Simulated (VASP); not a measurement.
# Sb (Fm-3m) in VASP: relaxation of cell and atoms with LDA

Aim: the relaxation of cell and atoms of Sb with LDA.

Program: VASP 6.6.1. These are calculated values, not measurements. Logs are shortened: lines on timing, memory, paths and dates and some standing lists are left out, and cuts for length are marked.

## 1. The cell of the first run

The structure is cubic, space group Fm-3m (No. 225). The conventional cell has a = 4.820 Å, b = 4.820 Å, c = 4.820 Å, α = 90.00°, β = 90.00°, γ = 90.00°. Sb (site symmetry m-3m) has 12 Sb at 3.41 Å within 4.5 Å.

This isn't the form of Sb at room conditions, which is rhombohedral.

## 2. Relaxation of cell and atoms, LDA

INCAR reads:

```
SYSTEM = Sb
ALGO = Normal ; EDIFF = 1E-7
EDIFFG = -0.005 ; ENCUT = 500
GGA = CA ; GGA_COMPAT = .FALSE.
IBRION = 2 ; ISIF = 3
ISMEAR = -1 ; LASPH = .TRUE.
LCHARG = .FALSE. ; LREAL = .FALSE.
LWAVE = .FALSE. ; NELM = 120
NELMIN = 4 ; NSW = 60
PREC = Accurate ; SIGMA = 0.05
```

KPOINTS reads:

```
k-points
0
G
  16 16 16
  0 0 0
```

POSCAR reads:

```
Sb
1.0
    0.0000000000      2.4101422642      2.4101422642
    2.4101422642      0.0000000000      2.4101422642
    2.4101422642      2.4101422642      0.0000000000
Sb
1
Direct
    0.0000000000      0.0000000000      0.0000000000
```

Potentials or basis: VASP PAW LDA potentials, release 64 (Sb).

Started as:

```
$ cat potpaw_LDA.64/Sb/POTCAR > POTCAR
$ mpirun -np 1 vasp_std > vasp.out
```

OUTCAR:

```text
SYSTEM = Sb
   EDIFF = 1E-7
   EDIFFG = -0.005
   ENCUT = 500
   GGA = CA
   IBRION = 2
   ISIF = 3
   ISMEAR = -1
   LASPH = .TRUE.
   LREAL = .FALSE.
   NELM = 120
   NELMIN = 4
   NSW = 60
   PREC = Accurate

 ion  position               nearest neighbor table
   1  0.000  0.000  0.000-

  LATTYP: Found a face centered cubic cell.
 ALAT       =     4.8202845284

  Lattice vectors:

 A1 = (   0.0000000000,   2.4101422642,   2.4101422642)
 A2 = (   2.4101422642,   0.0000000000,   2.4101422642)
 A3 = (   2.4101422642,   2.4101422642,   0.0000000000)

Analysis of symmetry for initial positions (statically):
=====================================================================
 Subroutine PRICEL returns:
 Original cell was already a primitive cell.

 Routine SETGRP: Setting up the symmetry group for a
 face centered cubic supercell.

 Subroutine GETGRP returns: Found 48 space group operations
 (whereof 48 operations were pure point group operations)
 out of a pool of 48 trial point group operations.

The static configuration has the point symmetry O_h .

Analysis of symmetry for dynamics (positions and initial velocities):
=====================================================================
 Subroutine PRICEL returns:
 Original cell was already a primitive cell.

 Routine SETGRP: Setting up the symmetry group for a
 face centered cubic supercell.

 Subroutine GETGRP returns: Found 48 space group operations
 (whereof 48 operations were pure point group operations)
 out of a pool of 48 trial point group operations.

The dynamic configuration has the point symmetry O_h .

 Subroutine INISYM returns: Found 48 space group operations
 (whereof 48 operations are pure point group operations),
 and found     1 'primitive' translations

----------------------------------------------------------------------------------------

                                     Primitive cell

  volume of cell :      28.0000

  direct lattice vectors                    reciprocal lattice vectors
     0.000000000  2.410142264  2.410142264    -0.207456633  0.207456633  0.207456633
     2.410142264  0.000000000  2.410142264     0.207456633 -0.207456633  0.207456633
[... 91 lines left out ...]
   POTIM  = 0.5000    time-step for ionic-motion
   TEBEG  =    0.0;   TEEND  =   0.0 temperature during run
   PSTRESS=    0.0 pullay stress
   NELECT =       5.0000    total number of electrons
   NUPDOWN=      -1.0000    fix difference up-down
   EMIN   =  10.00;   EMAX   =-10.00  energy-range for DOS
   EFERMI =   0.00;   METHOD = LEGACY
   ISMEAR =    -1;   SIGMA  =   0.05  broadening in eV -4-tet -1-fermi 0-gaus
   EFERMI_NEDOS =   21; number of points for ismear=-14 and -15
   IALGO  =     38    algorithm
   IMIX   =      4    mixing-type and parameters
     AMIX     =   0.40;   BMIX     =  1.00
     AMIX_MAG =   1.60;   BMIX_MAG =  1.00
  volume/ion in A,a.u.               =      28.00       188.95
  Fermi-wavevector in a.u.,A,eV,Ry     =   0.921889  1.742118 11.563320  0.849880
  Thomas-Fermi vector in A             =   2.047356
   LORBIT       =      0    0 simple, 1 ext, 2 COOP (PROOUT), +10 PAW based schemes
   GGA     = CA    functional components
   LHFCALC =     F    Hartree Fock is set to
   AEXX    =    0.0000 exact exchange contribution
   IVDW    =     0    specifies the selected vdW correction
   LEPSILON=     F    determine dielectric tensor
   LRPA    =     F    only Hartree local field effects (RPA)
 conjugate gradient relaxation of ions
 non-spin polarized calculation
  energy-cutoff  :      500.00
  volume of cell :       28.00
 maximum number of plane-waves:       725
 NGX is ok and might be reduce to    28

--------------------------------------- Ionic step        1  -------------------------------------------

 number of electron       5.0000000 magnetization

 Free energy of the ion-electron system (eV)
  ---------------------------------------------------
  ext. energy  EPLUGINS =         0.00000000
  ---------------------------------------------------
  free energy    TOTEN  =        -4.49505402 eV

  energy without entropy =       -4.48717275  energy(sigma->0) =       -4.49111338

------------------------ aborting loop because EDIFF is reached ----------------------------------------

  FORCE on cell =-STRESS in cart. coord.  units (eV):
  Direction    XX          YY          ZZ          XY          YZ          ZX
  --------------------------------------------------------------------------------------
  -------------------------------------------------------------------------------------
  Total       -0.8440383     -0.8440383     -0.8440383      0.0000000      0.0000000      0.0000000
  in kB      -48.2963917    -48.2963917    -48.2963917      0.0000000      0.0000000      0.0000000
  external PRESSURE =     -48.2963917 kB  Pullay stress =       0.0000000 kB
[... 57 lines left out ...]
--------------------------------------- Ionic step        3  -------------------------------------------

 number of electron       5.0000000 magnetization

 Free energy of the ion-electron system (eV)
  ---------------------------------------------------
  ext. energy  EPLUGINS =         0.00000000
  ---------------------------------------------------
  free energy    TOTEN  =        -4.53147511 eV

  energy without entropy =       -4.52425177  energy(sigma->0) =       -4.52786344

 E-fermi :   8.9721     XC(G=0): -10.5629

 val. band max:        8.9694695799   @ k =   0.5000   0.2500   0.0625
 cond. band min:       8.9876992579   @ k =   0.4375   0.3125   0.0625
 fundamental gap:      0.0182296780
 Fermi energy:         8.9721100612

 k-point     1 :       0.0000    0.0000    0.0000
  band No.  band energies     occupation
      1      -4.2938      2.00000
      2      14.5523      0.00000
      3      14.5523      0.00000
      4      14.5523      0.00000
      5      18.8958      0.00000
      6      18.8958      0.00000
[... 199 lines left out ...]
 k-point    24 :      -0.0625    0.0625    0.0000
  band No.  band energies     occupation
      1      -4.0795      2.00000
      2      13.0404      0.00000
      3      13.5951      0.00000
      4      14.5806      0.00000
      5      18.0389      0.00000
      6      19.0364      0.00000

 [... further k-points ...]

------------------------ aborting loop because EDIFF is reached ----------------------------------------

  FORCE on cell =-STRESS in cart. coord.  units (eV):
  Direction    XX          YY          ZZ          XY          YZ          ZX
  --------------------------------------------------------------------------------------
  -------------------------------------------------------------------------------------
  Total       -0.0015507     -0.0015507     -0.0015507      0.0000000     -0.0000000      0.0000000
  in kB       -0.0964252     -0.0964252     -0.0964252      0.0000000     -0.0000000      0.0000000
  external PRESSURE =      -0.0964252 kB  Pullay stress =       0.0000000 kB
[... 16 lines left out ...]
  FREE ENERGIE OF THE ION-ELECTRON SYSTEM (eV)
  ---------------------------------------------------
  free  energy   TOTEN  =        -4.5314751082 eV

  energy  without entropy=       -4.5242517685  energy(sigma->0) =       -4.52786344

 reached required accuracy - stopping structural energy minimisation
```

Wall time 51 s (1 thread of Intel Xeon 8481C, shared host); peak memory 0.16 GiB.

What came out:

| Item | Value |
| --- | --- |
| Free energy | -4.5315 eV |
| Relaxed volume | 25.77 Å³/atom |
| Relaxed cell | a = 3.315 Å, b = 3.315 Å, c = 3.315 Å, α = 60.00°, β = 60.00°, γ = 60.00° |
| Space group after relaxing (to 0.1 Å) | Fm-3m (No. 225) |
| Energy gained by relaxing | 36.4 meV/atom |
| Ionic steps | 3 |
| Pressure after relaxing | 0.0 GPa |
| Band gap on the k mesh | zero (an odd number of electrons rules out a gap without spin polarisation) |

The path:
```
step  energy change (eV)  largest force (eV/Å)  pressure (GPa)  volume (Å³)
   1              0.0000                0.0000           -4.83        28.00
   2             -0.0263                0.0000            3.20        24.72
   3             -0.0364                0.0000           -0.01        25.77
```

Final structure:
```cif
data_structure
_symmetry_space_group_name_H-M 'P 1'
_symmetry_Int_Tables_number 1
_cell_length_a 3.3153
_cell_length_b 3.3153
_cell_length_c 3.3153
_cell_angle_alpha 60.000
_cell_angle_beta 60.000
_cell_angle_gamma 60.000
_cell_volume 25.77
loop_
_atom_site_label
_atom_site_type_symbol
_atom_site_fract_x
_atom_site_fract_y
_atom_site_fract_z
_atom_site_occupancy
Sb1 Sb 0.00000 0.00000 0.00000 1
```

Levels at points of the mesh, in eV from the Fermi level:
| k point | band 1 | band 2 | band 3 | band 4 | band 5 | band 6 |
| --- | --- | --- | --- | --- | --- | --- |
| (0.00, 0.00, 0.00) | -13.27 | 5.58 | 5.58 | 5.58 | 9.92 | 9.92 |
| (0.50, 0.00, 0.00) | -9.30 | -6.05 | 3.80 | 3.80 | 8.42 | 9.10 |
| (0.50, 0.50, 0.00) | -7.57 | -5.11 | 0.39 | 0.39 | 4.24 | 4.66 |

Caveat: spin-orbit coupling is left out, which moves the levels of the heavy elements; an odd number of electrons without spin polarisation forces a metal; a magnetic or distorted state may lie lower.
